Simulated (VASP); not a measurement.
# CoSbH4 (Cmmm) in VASP: a series of runs, part 3 of 3

VASP 6.6.1. Earlier steps stand in the parts before.

### Step 4. Single point, PBE

This run uses another cell than the first one, of 12.14 Å³/atom.

INCAR

```
PREC = Accurate
ENCUT = 520
EDIFF = 1E-6
ISMEAR = 0
SIGMA = 0.1
LREAL = False
LASPH = True
NELM = 80
ALGO = Normal
ISIF = 2
LWAVE = False
LCHARG = False
GGA = PE
NBANDS = 18
```

KPOINTS

```
Automatic mesh
0
Gamma
  8 8 6
```

POSCAR

```
CoSbH4
1.0
    2.6233523801     -2.6839923611      0.0000000000
    2.6233523801      2.6839923611      0.0000000000
    0.0000000000      0.0000000000      5.1738485257
Co Sb H
1 1 4
Direct
    0.5000000000      0.5000000000      0.5000000000
    0.0000000000      0.0000000000      0.5000000000
    0.5840638771      0.5840638771      0.7952999599
    0.4159361229      0.4159361229      0.7952999599
    0.4159361229      0.4159361229      0.2047000401
    0.5840638771      0.5840638771      0.2047000401
```

Potentials or basis: VASP PAW PBE potentials, release 64 (Co, Sb, H).

Launch:

```sh
cat potpaw_PBE.64/Co/POTCAR potpaw_PBE.64/Sb/POTCAR potpaw_PBE.64/H/POTCAR > POTCAR
mpirun -np 1 vasp_std > vasp.out
```

OUTCAR:

```text
PREC = Accurate
   ENCUT = 520
   EDIFF = 1E-6
   ISMEAR = 0
   LREAL = False
   LASPH = True
   NELM = 80
   ISIF = 2
   GGA = PE

 ion  position               nearest neighbor table
   1  0.500  0.500  0.500-   3 1.59   4 1.59   5 1.59   6 1.59   2 2.62   2 2.62   2 2.68   2 2.68

   2  0.000  0.000  0.500-   1 2.62   1 2.62   1 2.68   1 2.68
   3  0.584  0.584  0.795-   4 0.88   1 1.59
   4  0.416  0.416  0.795-   3 0.88   1 1.59
   5  0.416  0.416  0.205-   6 0.88   1 1.59
   6  0.584  0.584  0.205-   5 0.88   1 1.59

  LATTYP: Found a base centered orthorhombic cell.
 ALAT       =     5.2467047602
 B/A-ratio  =     1.0231154539
 C/A-ratio  =     0.9861139062

  Lattice vectors:

 A1 = (   2.6233523801,  -2.6839923611,   0.0000000000)
 A2 = (   2.6233523801,   2.6839923611,   0.0000000000)
 A3 = (   0.0000000000,   0.0000000000,   5.1738485257)

Analysis of symmetry for initial positions (statically):
=====================================================================
 Subroutine PRICEL returns:
 Original cell was already a primitive cell.

 Routine SETGRP: Setting up the symmetry group for a
 base centered orthorhombic supercell.

 Subroutine GETGRP returns: Found  8 space group operations
 (whereof  8 operations were pure point group operations)
 out of a pool of  8 trial point group operations.

The static configuration has the point symmetry D_2h.

Analysis of symmetry for dynamics (positions and initial velocities):
=====================================================================
 Subroutine PRICEL returns:
 Original cell was already a primitive cell.

 Routine SETGRP: Setting up the symmetry group for a
 base centered orthorhombic supercell.

 Subroutine GETGRP returns: Found  8 space group operations
 (whereof  8 operations were pure point group operations)
 out of a pool of  8 trial point group operations.

The dynamic configuration has the point symmetry D_2h.

 Subroutine INISYM returns: Found  8 space group operations
 (whereof  8 operations are pure point group operations),
 and found     1 'primitive' translations

----------------------------------------------------------------------------------------

                                     Primitive cell

  volume of cell :      72.8587

  direct lattice vectors                    reciprocal lattice vectors
     2.623352380 -2.683992361  0.000000000     0.190595821 -0.186289651  0.000000000
     2.623352380  2.683992361  0.000000000     0.190595821  0.186289651  0.000000000
     0.000000000  0.000000000  5.173848526     0.000000000  0.000000000  0.193279721

  length of vectors
     3.753104409  3.753104409  5.173848526     0.266515667  0.266515667  0.193279721

  position of ions in fractional coordinates (direct lattice)
     0.500000000  0.500000000  0.500000000
     0.000000000  0.000000000  0.500000000
     0.584063877  0.584063877  0.795299960
     0.415936123  0.415936123  0.795299960
     0.415936123  0.415936123  0.204700040
     0.584063877  0.584063877  0.204700040

  ion indices of the primitive-cell ions
   primitive index   ion index
                 1           1
                 2           2
                 3           3
                 4           4
                 5           5
                 6           6

[... 30 lines left out ...]
  0.250000 -0.000000  0.000000      4.000000
  0.375000 -0.000000  0.000000      4.000000
  0.500000 -0.000000  0.000000      2.000000
  0.125000  0.125000  0.000000      2.000000
[... 16 lines left out ...]
  0.125000 -0.000000  0.166667      8.000000
  0.250000 -0.000000  0.166667      8.000000
 [... further k-points ...]
   k-points           NKPTS =     84   k-points in BZ     NKDIM =     84   number of bands    NBANDS=     18
   number of dos      NEDOS =    301   number of ions     NIONS =      6
   total plane-waves  NPLWV =  31360
   dimension x,y,z NGX =    28 NGY =   28 NGZ =   40
   dimension x,y,z NGXF=    56 NGYF=   56 NGZF=   80
   ions per type =               1   1   4
   NGX,Y,Z   is equivalent  to a cutoff of  12.40, 12.40, 12.85 a.u.
   NGXF,Y,Z  is equivalent  to a cutoff of  24.81, 24.81, 25.71 a.u.
 SYSTEM =  unknown system
   PREC   = accura    normal or accurate (medium, high low for compatibility)
   ISTART =      0    job   : 0-new  1-cont  2-samecut
   ICHARG =      2    charge: 1-file 2-atom 10-const
   ISPIN  =      1    spin polarized calculation?
   LNONCOLLINEAR =      F non collinear calculations
   LSORBIT =      F    spin-orbit coupling
   LASPH  =      T    aspherical Exc in radial PAW
   ENCUT  =  520.0 eV  38.22 Ry    6.18 a.u.   6.98  6.98  9.62*2*pi/ulx,y,z
   NELM   =     80;   NELMIN=  2; NELMDL= -5     # of ELM steps
   EDIFF  = 0.1E-05   stopping-criterion for ELM
   LREAL  =      F    real-space projection
   EDIFFG = 0.1E-04   stopping-criterion for IOM
   NSW    =      0    number of steps for IOM
   IBRION =     -1    ionic relax: 0-MD 1-quasi-New 2-CG
   NFREE  =      0    steps in history (QN), initial steepest desc. (CG)
   ISIF   =      2    stress and relaxation
   ISYM   =      2    0-nonsym 1-usesym 2-fastsym
   POTIM  = 0.5000    time-step for ionic-motion
   TEBEG  =    0.0;   TEEND  =   0.0 temperature during run
   PSTRESS=    0.0 pullay stress
   NELECT =      18.0000    total number of electrons
   NUPDOWN=      -1.0000    fix difference up-down
   EMIN   =  10.00;   EMAX   =-10.00  energy-range for DOS
   EFERMI =   0.00;   METHOD = LEGACY
   ISMEAR =     0;   SIGMA  =   0.10  broadening in eV -4-tet -1-fermi 0-gaus
   EFERMI_NEDOS =   21; number of points for ismear=-14 and -15
   IALGO  =     38    algorithm
   IMIX   =      4    mixing-type and parameters
     AMIX     =   0.40;   BMIX     =  1.00
     AMIX_MAG =   1.60;   BMIX_MAG =  1.00
  volume/ion in A,a.u.               =      12.14        81.95
  Fermi-wavevector in a.u.,A,eV,Ry     =   1.027240  1.941202 14.357159  1.055221
  Thomas-Fermi vector in A             =   2.161174
   LORBIT       =      0    0 simple, 1 ext, 2 COOP (PROOUT), +10 PAW based schemes
   GGA     = PE    functional components
   LHFCALC =     F    Hartree Fock is set to
   AEXX    =    0.0000 exact exchange contribution
   IVDW    =     0    specifies the selected vdW correction
   LEPSILON=     F    determine dielectric tensor
   LRPA    =     F    only Hartree local field effects (RPA)
 non-spin polarized calculation
 Gauss-broadening in eV      SIGMA  =   0.10
  energy-cutoff  :      520.00
  volume of cell :       72.86
 maximum number of plane-waves:      1983
   NGX = 13   NGY = 13   NGZ = 19

 number of electron      17.9999998 magnetization

 Free energy of the ion-electron system (eV)
  ---------------------------------------------------
  ext. energy  EPLUGINS =         0.00000000
  ---------------------------------------------------
  free energy    TOTEN  =       -22.95809746 eV

  energy without entropy =      -22.94290230  energy(sigma->0) =      -22.95049988

 E-fermi :   3.9308     XC(G=0):  -8.7643

 val. band max:        3.9136714230   @ k =   0.1250  -0.0000   0.0000
 cond. band min:       3.9464324547   @ k =   0.1250   0.1250   0.3333
 fundamental gap:      0.0327610317
 Fermi energy:         3.9308383280

 k-point     1 :       0.0000    0.0000    0.0000
  band No.  band energies     occupation
      1      -7.9082      2.00000
      2      -4.4176      2.00000
      3      -3.9946      2.00000
      4       1.4666      2.00000
      5       2.0620      2.00000
      6       2.3034      2.00000
[... 481 lines left out ...]
      5       1.0222      2.00000
      6       1.7534      2.00000
[... 10 lines left out ...]
     17      13.0412      0.00000
     18      13.3548      0.00000

 [... further k-points ...]

------------------------ aborting loop because EDIFF is reached ----------------------------------------

  FORCE on cell =-STRESS in cart. coord.  units (eV):
  Direction    XX          YY          ZZ          XY          YZ          ZX
  --------------------------------------------------------------------------------------
  -------------------------------------------------------------------------------------
  Total       -0.1598032     -0.1143681      0.0221205     -0.0000000      0.0000000      0.0000000
  in kB       -3.5141036     -2.5149752      0.4864349     -0.0000000      0.0000000      0.0000000
  external PRESSURE =      -1.8475480 kB  Pullay stress =       0.0000000 kB

 VOLUME and BASIS-vectors are now :
 -----------------------------------------------------------------------------
  energy-cutoff  :      520.00
  volume of cell :       72.86
      direct lattice vectors                 reciprocal lattice vectors
     2.623352380 -2.683992361  0.000000000     0.190595821 -0.186289651  0.000000000
     2.623352380  2.683992361  0.000000000     0.190595821  0.186289651  0.000000000
     0.000000000  0.000000000  5.173848526     0.000000000  0.000000000  0.193279721

 POSITION                                       TOTAL-FORCE (eV/Angst)
 -----------------------------------------------------------------------------------
      2.62335      0.00000      2.58692         0.000000      0.000000      0.000000
      0.00000      0.00000      2.58692         0.000000      0.000000      0.000000
      3.06441      0.00000      4.11476         0.001756      0.000000      0.017252
      2.18229      0.00000      4.11476        -0.001756      0.000000      0.017252
      2.18229      0.00000      1.05909        -0.001756      0.000000     -0.017252
      3.06441      0.00000      1.05909         0.001756      0.000000     -0.017252
 -----------------------------------------------------------------------------------
    total drift:                                0.000000      0.000000      0.000000

  FREE ENERGIE OF THE ION-ELECTRON SYSTEM (eV)
  ---------------------------------------------------
  free  energy   TOTEN  =       -22.9580974567 eV

  energy  without entropy=      -22.9429023001  energy(sigma->0) =      -22.95049988
```

OSZICAR:

```text
N       E                     dE             d eps       ncg     rms          rms(c)
DAV:   1     0.778400551807E+02    0.77840E+02   -0.72302E+03  3024   0.894E+02
DAV:   2    -0.189233031712E+02   -0.96763E+02   -0.89020E+02  3242   0.190E+02
DAV:   3    -0.242742152079E+02   -0.53509E+01   -0.52318E+01  3766   0.523E+01
DAV:   4    -0.243537703646E+02   -0.79555E-01   -0.79447E-01  3540   0.641E+00
DAV:   5    -0.243559270469E+02   -0.21567E-02   -0.21566E-02  4034   0.104E+00    0.127E+01
DAV:   6    -0.268478364499E+02   -0.24919E+01   -0.15382E+01  3238   0.660E+01    0.169E+01
DAV:   7    -0.231085488879E+02    0.37393E+01   -0.66037E+00  3798   0.532E+01    0.396E+00
DAV:   8    -0.229862332820E+02    0.12232E+00   -0.55610E-01  3372   0.445E+00    0.195E+00
DAV:   9    -0.229581730334E+02    0.28060E-01   -0.12038E-01  3588   0.537E+00    0.544E-01
DAV:  10    -0.229569779957E+02    0.11950E-02   -0.11855E-02  3404   0.116E+00    0.171E-01
DAV:  11    -0.229577845841E+02   -0.80659E-03   -0.15763E-03  3216   0.218E-01    0.666E-02
DAV:  12    -0.229580701413E+02   -0.28556E-03   -0.32964E-04  3154   0.999E-02    0.264E-02
DAV:  13    -0.229580898117E+02   -0.19670E-04   -0.30680E-05  3602   0.534E-02    0.906E-03
DAV:  14    -0.229580968194E+02   -0.70077E-05   -0.90988E-06  3170   0.160E-02    0.713E-03
DAV:  15    -0.229580974567E+02   -0.63728E-06   -0.14531E-06  2942   0.126E-02
   1 F= -.22958097E+02 E0= -.22950500E+02  d E =-.151952E-01
```

stdout:

```text
POSCAR found type information on POSCAR CoSbH
 POSCAR found :  3 types and       6 ions
 scaLAPACK will be used
 LDA part: xc-table for (Slater+PW92), standard interpolation
 POSCAR, INCAR and KPOINTS ok, starting setup
 FFT: planning ... GRIDC
 FFT: planning ... GRID_SOFT
 FFT: planning ... GRID
 WAVECAR not read
 entering main loop
```

Wall time 2.2 min (1 thread of Intel Xeon 8259CL, shared host); peak memory 0.27 GiB.

What came out:

```
Free energy            : -22.9581 eV
Pressure               : -0.2 GPa
Largest force          : 0.017 eV/Å
Band gap on the k mesh : zero (bands 9 and 10 overlap by 0.98 eV)
```

Forces on the atoms (eV/Å):
```
Co   0.000  0.000  0.000
Sb   0.000  0.000  0.000
H    0.002  0.000  0.017
H   -0.002  0.000  0.017
H   -0.002  0.000 -0.017
H    0.002  0.000 -0.017
```

Caveat: spin-orbit coupling is left out, which moves the levels of the heavy elements; the run has no spin polarisation. Spin polarisation is off, so any magnetic state and its effect on volume and gap are missing.

### Step 5. Single point, PBE, collinear spin, ferromagnetic start

This run uses another cell than the first one, of 15.61 Å³/atom.

INCAR

```
PREC = Accurate ; ENCUT = 520
EDIFF = 1E-7 ; ISMEAR = 0
SIGMA = 0.2 ; LREAL = F
LASPH = T ; NELM = 150
ALGO = Normal ; ISIF = 2
LWAVE = F ; LCHARG = T
ISPIN = 2 ; MAGMOM = 3 0 0 0 0 0
LORBIT = 11 ; LMAXMIX = 4
GGA = PE ; LELF = T
LVHAR = T ; NBANDS = 22
```

KPOINTS

```
Automatic mesh
0
Gamma
  5 5 3
```

POSCAR

```
CoSbH4
1.0
    2.4875545456     -2.4840620178      0.0000000000
    2.4875545456      2.4840620178      0.0000000000
    0.0000000000      0.0000000000      7.5762504953
Co Sb H
1 1 4
Direct
    0.0000000000      0.0000000000      0.0000000000
    0.5000000000      0.5000000000      0.0000000000
    0.8211965241      0.6706068822      0.5000000000
    0.1788034759      0.3293931178      0.5000000000
    0.6706068822      0.8211965241      0.5000000000
    0.3293931178      0.1788034759      0.5000000000
```

Launch:

```sh
cat potpaw_PBE.64/Co/POTCAR potpaw_PBE.64/Sb/POTCAR potpaw_PBE.64/H/POTCAR > POTCAR
mpirun -np 1 vasp_std > vasp.out
```

Run time: 2.9 min. Hardware: 1 thread of Intel Xeon 8259CL, shared host; peak memory 0.27 GiB.

The run converged. Its results:

| Quantity | Value |
| --- | --- |
| Free energy | -22.8422 eV |
| Pressure | -0.2 GPa |
| Largest force | 0.087 eV/Å |
| Band gap on the k mesh | zero (filled and empty bands overlap) |
| Net moment | 0.00 μB per cell |
| Valence electrons inside the program's atomic spheres | Co 8.22; Sb 2.45; H 0.64 |

Forces on the atoms (eV/Å):
```
Co   0.000  0.000  0.000
Sb   0.000  0.000  0.000
H    0.019  0.085  0.000
H   -0.019 -0.085  0.000
H    0.019 -0.085  0.000
H   -0.019  0.085  0.000
```

Stress tensor (GPa, compression positive):
```
-0.55  0.00  0.00
 0.00 -0.32  0.00
 0.00  0.00  0.38
```

Levels at points of the mesh, in eV from the Fermi level:
Spin up:
| k point | band 7 | band 8 | band 9 | band 10 | band 11 | band 12 |
| --- | --- | --- | --- | --- | --- | --- |
| (0.00, 0.00, 0.00) | -0.54 | -0.54 | -0.45 | 0.98 | 1.00 | 5.55 |
Spin down:
```tsv
k point	band 7	band 8	band 9	band 10	band 11	band 12
(0.00, 0.00, 0.00)	-0.54	-0.54	-0.45	0.98	1.00	5.55
```

Caveat: spin-orbit coupling is left out, which moves the levels of the heavy elements.
